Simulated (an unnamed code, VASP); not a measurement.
Two plane-wave programs on B6Br

```
CELL_PARAMETERS angstrom
4.51978 0.00000 0.00000
0.00000 4.51978 0.00000
0.00000 0.00000 4.51978
ATOMIC_POSITIONS crystal
B 0.21000 0.50000 0.50000
B 0.50000 0.21000 0.50000
B 0.79000 0.50000 0.50000
B 0.50000 0.79000 0.50000
B 0.50000 0.50000 0.21000
B 0.50000 0.50000 0.79000
Br 0.00000 0.00000 0.00000
```

Change from the starting cell: species swapped into the SiB6 type (Pm-3m, No. 221).

Alike in both runs: task relaxation of cell and atoms; functional PBE; k mesh 4 × 4 × 4; occupations gaussian, width 0.1 eV; no spin polarisation.

```csv
,VASP,unnamed code
version,VASP 6.6.1,unnamed code
potentials or method,"VASP PAW PBE potentials, release 64 (B, Br)","scalar-relativistic, plane waves, PAW"
plane-wave cutoff (eV),600,420
valence electrons in the cell,25,25
```

|  | VASP | unnamed code | unnamed code less VASP |
| --- | --- | --- | --- |
| gap on the k mesh at the Fermi level, each at its own relaxed structure (eV) | none | none | - |
| relaxed volume (Å³/atom) | 10.86 | 10.91 | +0.055 |
| relaxed length of the cell vector where the two differ most in proportion (Å) | 4.236 | 4.243 | +0.0072 |

A gap of «none» marks a metal or a gap that the smearing closes.

Noted on VASP's run: the volume moved by over 15 %.

How long it took:

|  | VASP | unnamed code |
| --- | --- | --- |
| wall time | not given | 2.1 s |
| run on | 1 core | 1 thread |
| processor | Intel Xeon Platinum 8488C (Sapphire Rapids) | AMD EPYC 9R45 (Zen 5) |
| launch command | `mpirun -np 1 vasp_std > vasp.out` | `dft run input.yaml --threads 1 --pin off --max-ram 2048MiB --backend cpu --events-out ev --progress --plain --runs-dir out` |

Each run was timed once on a shared host, so it is rough. The unnamed code's time covers its whole relaxation, of 5 steps. The unnamed code was a development build. These times show the scale of the cost.
